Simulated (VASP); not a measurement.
**RhCl4: single point with PBE**

Crystal: RhCl4.

```
Rh Cl
1.0
    -3.47377    3.47377    3.47377
     3.47377   -3.47377    3.47377
     3.47377    3.47377   -3.47377
Rh Cl
1 4
Cartesian
  0.0000 0.0000 0.0000
  2.1993 -2.1993 2.1993
  1.2745 1.2745 1.2745
  2.1993 2.1993 -2.1993
  -2.1993 2.1993 2.1993
```

The cell was generated, and may not be a known phase.

- Program: VASP 6.6.1
- Task: single point
- Functional: PBE
- Potentials or basis: VASP PAW PBE potentials, release 64 (Rh_pv, Cl)
- Cutoff: 500 eV
- k mesh: 3 × 3 × 3
- Occupations: gaussian, width 0.15 eV
- Spin: collinear spin, ferromagnetic start
- Starting moments: [1.0, 0.0, 0.0, 0.0, 0.0] μB

The pressure is 0.5 GPa, the largest force is 0.031 eV/Å and the band gap on the k mesh is zero (filled and empty bands overlap). The net moment is 0.99 μB per cell and the site moments are Rh +0.52; Cl +0.08 μB. The valence electrons inside the program's atomic spheres are Rh 13.67; Cl 5.04.

Forces in eV/Å, atoms in the order of the input:
```
Rh   0.000  0.000  0.000
Cl   0.018 -0.018  0.018
Cl  -0.018 -0.018 -0.018
Cl   0.018  0.018 -0.018
Cl  -0.018  0.018  0.018
```

Levels at points of the mesh, in eV from the Fermi level:
Spin up:
```csv
k point,band 18,band 19,band 20,band 21,band 22,band 23,band 24,band 25
"(0.00, 0.00, 0.00)",-2.61,-2.61,-0.44,-0.44,0.03,0.03,0.03,4.70
```
Spin down:
| k point | band 18 | band 19 | band 20 | band 21 | band 22 | band 23 | band 24 | band 25 |
| --- | --- | --- | --- | --- | --- | --- | --- | --- |
| (0.00, 0.00, 0.00) | -2.53 | -2.53 | -0.29 | -0.29 | 0.35 | 0.35 | 0.35 | 4.79 |

Run time: 81 s on 1 thread of Intel Xeon 8481C (shared host), peak memory 0.39 GiB.

Caveat: the k points lie up to 0.43 Å⁻¹ apart.
